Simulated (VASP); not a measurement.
# Ti3Br (P4/mmm) in VASP: further runs

Ti3Br is run at these levels: PBE; tasks: single point.

Everything below comes from runs of VASP 6.6.1. Logs are shortened: lines on timing, memory, paths and dates and some standing lists are left out, and cuts for length are marked.

## (1) The cell of the first run

Symmetry: P4/mmm, No. 123, tetragonal system. The conventional cell has a = 3.071 Å, b = 3.071 Å, c = 7.928 Å, α = 90.00°, β = 90.00°, γ = 90.00°. Within 3.8 Å of Ti (site symmetry 4mm) lie 9 Ti at 2.87 to 3.75 Å and 4 Br at 3.01 Å. Ti (site symmetry 4/mmm) has 12 Ti at 2.87 to 3.07 Å within 3.8 Å. Within 4.0 Å of Br (site symmetry 4/mmm) lie 10 Ti at 3.01 to 3.96 Å and 4 Br at 3.07 Å.

The cell was generated, and may not be a known phase.

## (2) Single point, PBE, collinear spin

Input file INCAR:

```
PREC = Accurate
ENCUT = 520
EDIFF = 1E-6
ISMEAR = 0
SIGMA = 0.1
LREAL = F
LASPH = T
NELM = 150
ALGO = Normal
ISIF = 2
LWAVE = F
LCHARG = T
ISPIN = 2
MAGMOM = 1 1 1 0
LORBIT = 11
LMAXMIX = 4
GGA = PE
LELF = T
LVHAR = T
NBANDS = 34
```

Input file KPOINTS:

```
regular mesh
0
Gamma
  6 6 4
```

Input file POSCAR:

```
Ti3Br
1.0
    3.0714676980      0.0000000000      0.0000000000
    0.0000000000      3.0714676980      0.0000000000
    0.0000000000      0.0000000000      7.9281852089
Ti Br
3 1
Direct
    0.0000000000      0.0000000000      0.7637088340
    0.0000000000      0.0000000000      0.2362911660
    0.5000000000      0.5000000000      0.0000000000
    0.5000000000      0.5000000000      0.5000000000
```

Potentials or basis: VASP PAW PBE potentials, release 64 (Ti_sv, Br).

Launch:

```sh
> cat potpaw_PBE.64/Ti_sv/POTCAR potpaw_PBE.64/Br/POTCAR > POTCAR
> mpirun -np 1 vasp_std > vasp.out
```

OUTCAR:

```text
PREC = Accurate
   ENCUT = 520
   EDIFF = 1E-6
   ISMEAR = 0
   LREAL = F
   LASPH = T
   NELM = 150
   ISIF = 2
   ISPIN = 2
   LORBIT = 11
   GGA = PE

 ion  position               nearest neighbor table
   1  0.000  0.000  0.764-   3 2.87   3 2.87   3 2.87   3 2.87
   2  0.000  0.000  0.236-   3 2.87   3 2.87   3 2.87   3 2.87
   3  0.500  0.500  0.000-   1 2.87   2 2.87   1 2.87   2 2.87   1 2.87   2 2.87   1 2.87   2 2.87

   4  0.500  0.500  0.500-

  LATTYP: Found a simple tetragonal cell.
 ALAT       =     3.0714676980
 C/A-ratio  =     2.5812367208

  Lattice vectors:

 A1 = (   3.0714676980,   0.0000000000,   0.0000000000)
 A2 = (   0.0000000000,   3.0714676980,   0.0000000000)
 A3 = (   0.0000000000,   0.0000000000,   7.9281852089)

Analysis of symmetry for initial positions (statically):
=====================================================================
 Subroutine PRICEL returns:
 Original cell was already a primitive cell.

 Routine SETGRP: Setting up the symmetry group for a
 simple tetragonal supercell.

 Subroutine GETGRP returns: Found 16 space group operations
 (whereof 16 operations were pure point group operations)
 out of a pool of 16 trial point group operations.

The static configuration has the point symmetry D_4h.

Analysis of symmetry for dynamics (positions and initial velocities):
=====================================================================
 Subroutine PRICEL returns:
 Original cell was already a primitive cell.

 Routine SETGRP: Setting up the symmetry group for a
 simple tetragonal supercell.

 Subroutine GETGRP returns: Found 16 space group operations
 (whereof 16 operations were pure point group operations)
 out of a pool of 16 trial point group operations.

The dynamic configuration has the point symmetry D_4h.

Analysis of structural, dynamic, and magnetic symmetry:
=====================================================================
 Subroutine PRICEL returns:
 Original cell was already a primitive cell.

 Routine SETGRP: Setting up the symmetry group for a
 simple tetragonal supercell.

 Subroutine GETGRP returns: Found 16 space group operations
 (whereof 16 operations were pure point group operations)
 out of a pool of 16 trial point group operations.

The overall configuration has the point symmetry D_4h.

 Subroutine INISYM returns: Found 16 space group operations
 (whereof 16 operations are pure point group operations),
 and found     1 'primitive' translations

----------------------------------------------------------------------------------------

                                     Primitive cell

  volume of cell :      74.7938

  direct lattice vectors                    reciprocal lattice vectors
     3.071467698  0.000000000  0.000000000     0.325577248  0.000000000  0.000000000
     0.000000000  3.071467698  0.000000000     0.000000000  0.325577248  0.000000000
     0.000000000  0.000000000  7.928185209     0.000000000  0.000000000  0.126132270

  length of vectors
     3.071467698  3.071467698  7.928185209     0.325577248  0.325577248  0.126132270

  position of ions in fractional coordinates (direct lattice)
     0.000000000  0.000000000  0.763708834
     0.000000000  0.000000000  0.236291166
     0.500000000  0.500000000  0.000000000
     0.500000000  0.500000000  0.500000000

  ion indices of the primitive-cell ions
   primitive index   ion index
                 1           1
                 2           2
                 3           3
                 4           4

----------------------------------------------------------------------------------------

 KPOINTS: regular mesh

Automatic generation of k-mesh.
 Grid dimensions read from file:
 generate k-points for:    6    6    4

 Generating k-lattice:

  Cartesian coordinates                     Fractional coordinates (reciprocal lattice)
     0.054262875  0.000000000  0.000000000     0.166666667  0.000000000  0.000000000
     0.000000000  0.054262875  0.000000000     0.000000000  0.166666667  0.000000000
     0.000000000  0.000000000  0.031533068     0.000000000  0.000000000  0.250000000

  Length of vectors
     0.054262875  0.054262875  0.031533068

  Shift w.r.t. Gamma in fractional coordinates (k-lattice)
     0.000000000  0.000000000  0.000000000

 Subroutine IBZKPT returns following result:
 ===========================================

 Found     30 irreducible k-points:

 Following reciprocal coordinates:
            Coordinates               Weight
  0.000000  0.000000  0.000000      1.000000
  0.166667  0.000000  0.000000      4.000000
  0.333333  0.000000  0.000000      4.000000
  0.500000  0.000000  0.000000      2.000000
  0.166667  0.166667  0.000000      4.000000
  0.333333  0.166667  0.000000      8.000000
[... 16 lines left out ...]
  0.333333  0.000000  0.500000      4.000000
  0.500000  0.000000  0.500000      2.000000
 [... further k-points ...]
   k-points           NKPTS =     30   k-points in BZ     NKDIM =     30   number of bands    NBANDS=     34
   number of dos      NEDOS =    301   number of ions     NIONS =      4
   total plane-waves  NPLWV =  34560
   dimension x,y,z NGX =    24 NGY =   24 NGZ =   60
   dimension x,y,z NGXF=    48 NGYF=   48 NGZF=  120
   ions per type =               3   1
   NGX,Y,Z   is equivalent  to a cutoff of  12.99, 12.99, 12.58 a.u.
   NGXF,Y,Z  is equivalent  to a cutoff of  25.98, 25.98, 25.16 a.u.
 SYSTEM =  unknown system
   PREC   = accura    normal or accurate (medium, high low for compatibility)
   ISTART =      0    job   : 0-new  1-cont  2-samecut
   ICHARG =      2    charge: 1-file 2-atom 10-const
   ISPIN  =      2    spin polarized calculation?
   LNONCOLLINEAR =      F non collinear calculations
   LSORBIT =      F    spin-orbit coupling
   LASPH  =      T    aspherical Exc in radial PAW
   ENCUT  =  520.0 eV  38.22 Ry    6.18 a.u.   5.71  5.71 14.74*2*pi/ulx,y,z
   NELM   =    150;   NELMIN=  2; NELMDL= -5     # of ELM steps
   EDIFF  = 0.1E-05   stopping-criterion for ELM
   LREAL  =      F    real-space projection
   EDIFFG = 0.1E-04   stopping-criterion for IOM
   NSW    =      0    number of steps for IOM
   IBRION =     -1    ionic relax: 0-MD 1-quasi-New 2-CG
   NFREE  =      0    steps in history (QN), initial steepest desc. (CG)
   ISIF   =      2    stress and relaxation
   ISYM   =      2    0-nonsym 1-usesym 2-fastsym
   POTIM  = 0.5000    time-step for ionic-motion
   TEBEG  =    0.0;   TEEND  =   0.0 temperature during run
   PSTRESS=    0.0 pullay stress
   NELECT =      43.0000    total number of electrons
   NUPDOWN=      -1.0000    fix difference up-down
   EMIN   =  10.00;   EMAX   =-10.00  energy-range for DOS
   EFERMI =   0.00;   METHOD = LEGACY
   ISMEAR =     0;   SIGMA  =   0.10  broadening in eV -4-tet -1-fermi 0-gaus
   EFERMI_NEDOS =   21; number of points for ismear=-14 and -15
   IALGO  =     38    algorithm
   IMIX   =      4    mixing-type and parameters
     AMIX     =   0.40;   BMIX     =  1.00
     AMIX_MAG =   1.60;   BMIX_MAG =  1.00
  volume/ion in A,a.u.               =      18.70       126.18
  Fermi-wavevector in a.u.,A,eV,Ry     =   1.361264  2.572416 25.212142  1.853040
  Thomas-Fermi vector in A             =   2.487855
   LORBIT       =     11    0 simple, 1 ext, 2 COOP (PROOUT), +10 PAW based schemes
   GGA     = PE    functional components
   LHFCALC =     F    Hartree Fock is set to
   AEXX    =    0.0000 exact exchange contribution
   IVDW    =     0    specifies the selected vdW correction
   LEPSILON=     F    determine dielectric tensor
   LRPA    =     F    only Hartree local field effects (RPA)
 spin polarized calculation
 Gauss-broadening in eV      SIGMA  =   0.10
  energy-cutoff  :      520.00
  volume of cell :       74.79
 maximum number of plane-waves:      2030
 NGX is ok and might be reduce to    24

 number of electron      43.0000018 magnetization       0.0006396

 Free energy of the ion-electron system (eV)
  ---------------------------------------------------
  ext. energy  EPLUGINS =         0.00000000
  ---------------------------------------------------
  free energy    TOTEN  =       -25.19954442 eV

  energy without entropy =      -25.17477065  energy(sigma->0) =      -25.18715753

 E-fermi :   7.9980     XC(G=0): -11.0397

 val. band max:        7.9967443668   @ k =   0.5000   0.0000   0.5000
 cond. band min:       8.0040631847   @ k =   0.3333   0.1667   0.2500
 fundamental gap:      0.0073188179
 Fermi energy:         7.9979950332

 spin component 1

 k-point     1 :       0.0000    0.0000    0.0000
  band No.  band energies     occupation
      1     -49.1642      1.00000
      2     -49.1533      1.00000
      3     -48.7478      1.00000
      4     -25.5448      1.00000
      5     -25.5007      1.00000
      6     -25.3023      1.00000
[... 25 lines left out ...]
     32      10.6570      0.00000
     33      10.9665      0.00000

 k-point     2 :       0.1667    0.0000    0.0000
  band No.  band energies     occupation
      1     -49.1564      1.00000
      2     -49.1480      1.00000
      3     -48.7452      1.00000
      4     -25.5288      1.00000
      5     -25.5153      1.00000
      6     -25.3456      1.00000
[... 25 lines left out ...]
     32      10.9672      0.00000
     33      11.4334      0.00000
[... 754 lines left out ...]
     32      10.7368      0.00000
     33      11.0269      0.00000

 k-point    24 :       0.5000    0.0000    0.5000
  band No.  band energies     occupation
      1     -49.1328      1.00000
      2     -49.1321      1.00000
      3     -48.7373      1.00000
      4     -25.5634      1.00000
      5     -25.5573      1.00000
      6     -25.4864      1.00000
[... 25 lines left out ...]
     32      10.7973      0.00000
     33      11.0725      0.00000

 [... further k-points ...]

 spin component 2

 k-point     1 :       0.0000    0.0000    0.0000
  band No.  band energies     occupation
      1     -49.1640      1.00000
      2     -49.1531      1.00000
      3     -48.7478      1.00000
      4     -25.5447      1.00000
      5     -25.5005      1.00000
      6     -25.3021      1.00000
[... 25 lines left out ...]
     32      10.6571      0.00000
     33      10.9667      0.00000

 k-point     2 :       0.1667    0.0000    0.0000
  band No.  band energies     occupation
      1     -49.1562      1.00000
      2     -49.1478      1.00000
      3     -48.7451      1.00000
      4     -25.5286      1.00000
      5     -25.5151      1.00000
      6     -25.3454      1.00000
[... 25 lines left out ...]
     32      10.9674      0.00000
     33      11.4335      0.00000
[... 754 lines left out ...]
     32      10.7369      0.00000
     33      11.0270      0.00000

 k-point    24 :       0.5000    0.0000    0.5000
  band No.  band energies     occupation
      1     -49.1326      1.00000
      2     -49.1319      1.00000
      3     -48.7372      1.00000
      4     -25.5633      1.00000
      5     -25.5571      1.00000
      6     -25.4862      1.00000
[... 25 lines left out ...]
     32      10.7975      0.00000
     33      11.0726      0.00000

 [... further k-points ...]

 [bands above 33 left out]

------------------------ aborting loop because EDIFF is reached ----------------------------------------

  FORCE on cell =-STRESS in cart. coord.  units (eV):
  Direction    XX          YY          ZZ          XY          YZ          ZX
  --------------------------------------------------------------------------------------
  -------------------------------------------------------------------------------------
  Total       -0.0535123     -0.0535123     -0.0806680      0.0000000      0.0000000      0.0000000
  in kB       -1.1463014     -1.1463014     -1.7280095      0.0000000      0.0000000      0.0000000
  external PRESSURE =      -1.3402041 kB  Pullay stress =       0.0000000 kB

 VOLUME and BASIS-vectors are now :
 -----------------------------------------------------------------------------
  energy-cutoff  :      520.00
  volume of cell :       74.79
      direct lattice vectors                 reciprocal lattice vectors
     3.071467698  0.000000000  0.000000000     0.325577248  0.000000000  0.000000000
     0.000000000  3.071467698  0.000000000     0.000000000  0.325577248  0.000000000
     0.000000000  0.000000000  7.928185209     0.000000000  0.000000000  0.126132270

 POSITION                                       TOTAL-FORCE (eV/Angst)
 -----------------------------------------------------------------------------------
      0.00000      0.00000      6.05483        -0.000000     -0.000000      0.023739
      0.00000      0.00000      1.87336        -0.000000      0.000000     -0.023739
      1.53573      1.53573      0.00000         0.000000      0.000000      0.000000
      1.53573      1.53573      3.96409         0.000000      0.000000      0.000000
 -----------------------------------------------------------------------------------
    total drift:                                0.000000     -0.000000     -0.000000

  FREE ENERGIE OF THE ION-ELECTRON SYSTEM (eV)
  ---------------------------------------------------
  free  energy   TOTEN  =       -25.1995444221 eV

  energy  without entropy=      -25.1747706477  energy(sigma->0) =      -25.18715753

 total charge

# of ion       s       p       d       tot
------------------------------------------
    1        2.212   6.059   1.917  10.188
    2        2.212   6.059   1.917  10.188
    3        2.241   6.138   1.820  10.199
    4        1.635   3.218   0.057   4.910
--------------------------------------------------
tot          8.301  21.473   5.712  35.486

 magnetization (x)

# of ion       s       p       d       tot
------------------------------------------
    1        0.000   0.000   0.000   0.000
    2        0.000   0.000   0.000   0.000
    3       -0.000   0.000   0.000   0.000
    4        0.000  -0.000   0.000  -0.000
--------------------------------------------------
tot          0.000   0.000   0.000   0.000
```

Run time: 3.5 min. Hardware: 1 thread of Intel Xeon 6975P-C (Granite Rapids), shared host; peak memory 0.26 GiB.

What came out:

```
Free energy                                           : -25.1995 eV
Pressure                                              : -0.1 GPa
Largest force                                         : 0.024 eV/Å
Net moment                                            : 0.00 μB per cell
Valence electrons inside the program's atomic spheres : Ti 10.19, 10.20 (each value once); Br 4.91
```

Forces in eV/Å, atoms in the order of the input:
```
Ti   0.000  0.000  0.024
Ti   0.000  0.000 -0.024
Ti   0.000  0.000  0.000
Br   0.000  0.000  0.000
```

Levels at points of the mesh, in eV from the Fermi level:
Spin up:
| k point | band 17 | band 18 | band 19 | band 20 | band 21 | band 22 | band 23 | band 24 | band 25 | band 26 |
| --- | --- | --- | --- | --- | --- | --- | --- | --- | --- | --- |
| (0.00, 0.00, 0.00) | -3.13 | -2.38 | -1.73 | -1.38 | -0.80 | 0.63 | 0.65 | 0.65 | 1.52 | 1.68 |
| (0.50, 0.00, 0.00) | -2.34 | -2.33 | -1.44 | -0.28 | 0.10 | 0.11 | 0.30 | 0.32 | 0.86 | 1.18 |
| (0.50, 0.50, 0.00) | -2.19 | -2.00 | -1.31 | -1.31 | -0.05 | -0.05 | 0.25 | 0.26 | 0.78 | 0.78 |
| (0.00, 0.00, 0.50) | -3.13 | -3.09 | -1.68 | -1.60 | -0.92 | 0.72 | 0.77 | 0.84 | 0.84 | 1.25 |
| (0.50, 0.00, 0.50) | -2.35 | -2.13 | -1.83 | -0.19 | 0.00 | 0.37 | 0.57 | 0.60 | 0.76 | 1.00 |
| (0.50, 0.50, 0.50) | -2.00 | -1.24 | -1.13 | -1.13 | -0.67 | -0.67 | -0.62 | -0.40 | 2.08 | 2.08 |
Spin down:
```
           k point  band 18  band 19  band 20  band 21  band 22  band 23  band 24  band 25
(0.00, 0.00, 0.00)    -2.38    -1.73    -1.37    -0.80     0.63     0.65     0.65     1.52
(0.50, 0.00, 0.00)    -2.33    -1.44    -0.28     0.10     0.11     0.30     0.32     0.86
(0.50, 0.50, 0.00)    -2.00    -1.31    -1.31    -0.05    -0.05     0.25     0.26     0.78
(0.00, 0.00, 0.50)    -3.09    -1.68    -1.60    -0.92     0.72     0.77     0.84     0.84
(0.50, 0.00, 0.50)    -2.13    -1.83    -0.19     0.00     0.37     0.57     0.60     0.76
(0.50, 0.50, 0.50)    -1.24    -1.13    -1.13    -0.67    -0.67    -0.62    -0.40     2.08
```

## (3) Single point, PBE, collinear spin

This run uses another cell than the first one, of 18.91 Å³/atom.

Input file INCAR:

```
SYSTEM = Ti3Br
  PREC = Accurate
  ENCUT = 520
  EDIFF = 1E-6
  ISMEAR = 0
  SIGMA = 0.1
  LREAL = .False.
  LASPH = .True.
  NELM = 150
  ALGO = Normal
  ISIF = 2
  LWAVE = .False.
  LCHARG = .True.
  ISPIN = 2
  MAGMOM = 1 1 1 0
  LORBIT = 11
  LMAXMIX = 4
  GGA = PE
  LELF = .True.
  LVHAR = .True.
  NBANDS = 34
```

Input file KPOINTS:

```
Automatic mesh
0
Gamma
  6 6 4
  0 0 0
```

Input file POSCAR:

```
Ti3Br
1.0
    3.3418101100      0.0000000000      0.0000000000
    0.0000000000      3.3418101100      0.0000000000
    0.0000000000      0.0000000000      6.7725372200
Ti Br
3 1
Direct
    0.0000000000      0.0000000000      0.7474227500
    0.0000000000      0.0000000000      0.2525772500
    0.5000000000      0.5000000000      0.0000000000
    0.5000000000      0.5000000000      0.5000000000
```

Potentials or basis: VASP PAW PBE potentials, release 64 (Ti_sv, Br).

Launch:

```sh
> cat potpaw_PBE.64/Ti_sv/POTCAR potpaw_PBE.64/Br/POTCAR > POTCAR
> mpirun -np 1 vasp_std > vasp.out
```

It took 4.9 min on 1 thread of Intel Xeon 6975P-C (Granite Rapids), shared host; peak memory 0.28 GiB.

The run converged. Its results:

| Quantity | Value |
| --- | --- |
| Free energy | -24.7872 eV |
| Pressure | -5.7 GPa |
| Largest force | 0.894 eV/Å |
| Net moment | 0.00 μB per cell |
| Valence electrons inside the program's atomic spheres | Ti 10.18, 10.17 (each value once); Br 4.87 |

Forces on the atoms (eV/Å):
```
Ti   0.000  0.000  0.894
Ti   0.000  0.000 -0.894
Ti   0.000  0.000  0.000
Br   0.000  0.000  0.000
```

Stress tensor (GPa, compression positive):
```
-5.75  0.00  0.00
 0.00 -5.75  0.00
 0.00  0.00 -5.56
```

Levels at points of the mesh, in eV from the Fermi level:
Spin up:
```tsv
k point	band 19	band 20	band 21	band 22	band 23	band 24
(0.00, 0.00, 0.00)	-1.83	-0.55	0.52	0.72	0.72	0.76
(0.50, 0.00, 0.00)	-1.17	-0.47	-0.23	-0.16	0.41	0.62
(0.50, 0.50, 0.00)	-0.70	-0.70	-0.24	-0.24	0.12	0.75
(0.00, 0.00, 0.50)	-1.57	-1.07	-0.12	0.03	0.74	0.74
(0.50, 0.00, 0.50)	-1.41	0.01	0.10	0.15	0.44	0.52
(0.50, 0.50, 0.50)	-0.72	-0.72	-0.45	-0.39	-0.39	0.69
```
Spin down:
| k point | band 19 | band 20 | band 21 | band 22 | band 23 | band 24 |
| --- | --- | --- | --- | --- | --- | --- |
| (0.00, 0.00, 0.00) | -1.83 | -0.55 | 0.52 | 0.72 | 0.72 | 0.76 |
| (0.50, 0.00, 0.00) | -1.16 | -0.47 | -0.23 | -0.16 | 0.41 | 0.62 |
| (0.50, 0.50, 0.00) | -0.70 | -0.70 | -0.24 | -0.24 | 0.12 | 0.75 |
| (0.00, 0.00, 0.50) | -1.57 | -1.07 | -0.12 | 0.03 | 0.74 | 0.74 |
| (0.50, 0.00, 0.50) | -1.41 | 0.01 | 0.10 | 0.15 | 0.44 | 0.52 |
| (0.50, 0.50, 0.50) | -0.72 | -0.72 | -0.45 | -0.39 | -0.39 | 0.69 |

Caveat: the cell stands under tension.

[end of part 1 of 2]
